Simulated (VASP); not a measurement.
Here is a VASP 6.6.1 calculation.

The input INCAR:

```
SYSTEM = PbO
PREC = Accurate ; ENCUT = 520
EDIFF = 1E-7 ; ISMEAR = -1
SIGMA = 0.02 ; LREAL = .FALSE.
LASPH = .TRUE. ; NELM = 100
ALGO = Normal ; ISIF = 2
LWAVE = .FALSE. ; LCHARG = .FALSE.
NBANDS = 28
```

KPOINTS

```
regular mesh
0
G
  6 6 4
  0 0 0
```

POSCAR

```
PbO
1.0
    4.1388768522      0.0000000000      0.0000000000
   -2.0694384261      3.5843724972      0.0000000000
    0.0000000000      0.0000000000      5.4738635512
Pb O
2 2
Direct
    0.3333333333      0.6666666667     -0.0244582889
    0.6666666667      0.3333333333      0.4755417111
    0.3333333333      0.6666666667      0.3994582889
    0.6666666667      0.3333333333      0.8994582889
```

Potentials or basis: VASP PAW LDA potentials, release 64 (Pb_d, O).

Command:

```bash
$ cat potpaw_LDA.64/Pb_d/POTCAR potpaw_LDA.64/O/POTCAR > POTCAR
$ mpirun -np 1 vasp_std > vasp.out
```

(1) Predict the band gap on the k mesh.

(2) Predict the largest force.

(3) Estimate the pressure.

Answers

(1) 1.67 eV (least direct gap 1.83 eV).

(2) 0.018 eV/Å.

(3) 0.2 GPa.

Caveat: the structure was generated, so it needn't be the stable form of PbO; spin-orbit coupling is left out, which moves the levels of the heavy elements.

Timing: the LDA single point behind this (4 atoms in its input) took 30 s on one MPI rank of Intel Xeon Platinum 8259CL (Skylake/Cascade Lake). The host was shared with other jobs.
